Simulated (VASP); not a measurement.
Write the native input for VASP 6.6.1 that does the following.

```yaml
Task: single point
Functional: PBE
Potentials_or_basis: VASP PAW PBE potentials, release 64 (Ti_sv, O, Ni_sv_GW)
Cutoff: 520 eV
k_mesh: 10 × 10 × 10
Occupations: fermi-dirac, width 0.1 eV
Spin: no spin polarisation
Dipole_correction: no
k_mesh_for_the_DOS: 15 × 15 × 15
Occupations_for_the_DOS: tetrahedron
Further_INCAR_settings: ALGO = Normal; EDIFF = 1e-06; NBANDS = 29
```

Crystal: TiNiO2.

```
Ti O Ni
1.0
     2.97551    0.00000    0.00000
    -1.48776    2.57687    0.00000
     0.00000   -1.71791    5.70405
Ti O Ni
1 2 1
Direct
  0.00000 0.00000 0.00000
  0.10792 0.21584 0.32376
  0.89208 0.78416 0.67624
  0.50000 0.00000 0.50000
```

The input as run:

POSCAR

```
TiNiO2
1.0
    2.9755118800      0.0000000000      0.0000000000
   -1.4877554400      2.5768689800      0.0000000000
    0.0000000000     -1.7179089800      5.7040487900
Ti O Ni
1 2 1
Direct
    0.0000000000      0.0000000000      0.0000000000
    0.1079200000      0.2158400000      0.3237600000
    0.8920800000      0.7841600000      0.6762400000
    0.5000000000      0.0000000000      0.5000000000
```

INCAR.step1

```
  ALGO = Normal
  EDIFF = 1E-6
  ENCUT = 520
  GGA = PE
  GGA_COMPAT = False
  ISIF = 2
  ISMEAR = -1
  LASPH = True
  LCHARG = True
  LMAXMIX = 4
  LORBIT = 11
  LREAL = False
  LWAVE = False
  NBANDS = 29
  NEDOS = 2001
  NELM = 120
  PREC = Accurate
  SIGMA = 0.1
```

KPOINTS.step1

```
k-points
0
Gamma
  10 10 10
```

INCAR.step2

```
  ALGO = Normal
  EDIFF = 1E-6
  ENCUT = 520
  GGA = PE
  GGA_COMPAT = False
  ICHARG = 11
  ISIF = 2
  ISMEAR = -5
  LASPH = True
  LCHARG = False
  LMAXMIX = 4
  LORBIT = 10
  LREAL = False
  LWAVE = False
  NBANDS = 29
  NEDOS = 1001
  NELM = 120
  PREC = Accurate
  SIGMA = 0.1
```

KPOINTS.step2

```
k-points
0
Gamma
  15 15 15
```

Potentials or basis: VASP PAW PBE potentials, release 64 (Ti_sv, O, Ni_sv_GW).

Command:

```console
$ cat potpaw_PBE.64/Ti_sv/POTCAR potpaw_PBE.64/O/POTCAR potpaw_PBE.64/Ni_sv_GW/POTCAR > POTCAR
$ cp INCAR.step1 INCAR
$ cp KPOINTS.step1 KPOINTS
$ mpirun -np 1 vasp_std > vasp.out
$ cp INCAR.step2 INCAR
$ cp KPOINTS.step2 KPOINTS
$ mpirun -np 1 vasp_std > vasp.out
```

It gave:

- Valence electrons inside the program's atomic spheres: Ti 10.38; O 5.02; Ni 16.30

Caveat: the run has no spin polarisation.

Wall time 6.2 min on 1 thread of Intel(R) Xeon(R) Platinum 8488C (Sapphire Rapids), on a shared host, peak memory 0.59 GiB.
